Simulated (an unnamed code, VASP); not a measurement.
## Two plane-wave programs on Si16B

```
Si B
1.0
     0.00000    5.43000    5.43000
     5.43000    0.00000    5.43000
     5.43000    5.43000    0.00000
Si B
16 1
Direct
  0.99656 0.99660 0.01020
  0.12130 0.12130 0.13249
  0.99541 0.99519 0.50685
  0.11917 0.11878 0.63450
  0.99666 0.49444 0.99964
  0.11897 0.61408 0.13067
  0.00435 0.49283 0.50556
  0.12685 0.62083 0.62670
  0.49445 0.99672 0.99950
  0.61394 0.11952 0.13024
  0.49329 0.00408 0.50526
  0.62106 0.12670 0.62655
  0.50487 0.50544 0.98331
  0.62400 0.62406 0.12119
  0.49952 0.49938 0.49392
  0.63292 0.63259 0.59884
  0.79174 0.79263 0.24406
```

Alike in both runs: functional LDA; k mesh 2 × 2 × 2; occupations fermi-dirac, width 0.02 eV; collinear spin.

The unnamed code relaxed the structure, and its values are those at the end. VASP's run is a single point on that final structure, the one shown.

```csv
,VASP,unnamed code
version,VASP 6.6.1,unnamed code
potentials or method,"VASP PAW LDA potentials, release 64 (Si, B)","scalar-relativistic, plane waves, PAW"
plane-wave cutoff (eV),520,420
valence electrons in the cell,67,67
```

|  | VASP | unnamed code | unnamed code less VASP |
| --- | --- | --- | --- |
| rms of the force components (eV/Å) | 0.010 | 0.009 | -0.0007 |
| net moment per atom (μB) | 0.00 | 0.00 | 0.000 |

The unnamed code warns that its potentials were made for another functional, while VASP's fit it. LDA's correlation is that of Perdew and Zunger in VASP and of Perdew and Wang (1992) in the unnamed code. The unnamed code's warnings: filled band counts differ across k points, seeded moment not kept.

The k mesh is coarse, so the values compare programs but aren't converged.

Time and hardware:

- unnamed code: 142 s of wall time on 2 threads of an Arm Neoverse N1, started by `dft run input.yaml --threads 2 --pin off --max-ram 5120MiB --backend cpu --events-out ev --progress --plain --runs-dir out`.

Each time is that of a single run on a host shared with other jobs, which can slow it. The unnamed code's time covers its whole relaxation, of 13 steps. The unnamed code was a development build.
